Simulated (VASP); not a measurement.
## LiRu: single point with PBE

LiRu:

```
Li Ru
1.0
     0.00000    2.91280    2.91280
     2.91280    0.00000    2.91280
     2.91280    2.91280    0.00000
Li Ru
2 2
Direct
  0.75000 0.75000 0.75000
  0.50000 0.50000 0.50000
  0.25000 0.25000 0.25000
  0.00000 0.00000 0.00000
```

```yaml
Program: VASP 6.6.1
Task: single point
Functional: PBE
Potentials_or_basis: VASP PAW PBE potentials, release 64 (Li_sv, Ru_pv)
Cutoff: 520 eV
k_mesh: 14 × 14 × 14
Occupations: gaussian, width 0.1 eV
Spin: no spin polarisation
Dipole_correction: no
Further_INCAR_settings: ALGO = Fast; EDIFF = 1e-07; NBANDS = 25
```

- Band gap on the k mesh: zero (bands 17 and 18 overlap by 1.31 eV)

Levels at points of the mesh, in eV from the Fermi level:
```csv
k point,band 15,band 16,band 17,band 18,band 19,band 20
"(0.00, 0.00, 0.00)",-1.50,-1.50,-1.50,0.94,0.94,6.93
"(0.50, 0.00, 0.00)",-1.44,-0.46,-0.46,0.39,0.39,1.10
"(0.50, 0.50, 0.00)",-1.50,-1.50,0.58,0.58,1.07,1.07
```

Run time: 2.9 min on 1 thread of Intel Xeon 8481C, with other jobs on the host, peak memory 0.25 GiB.
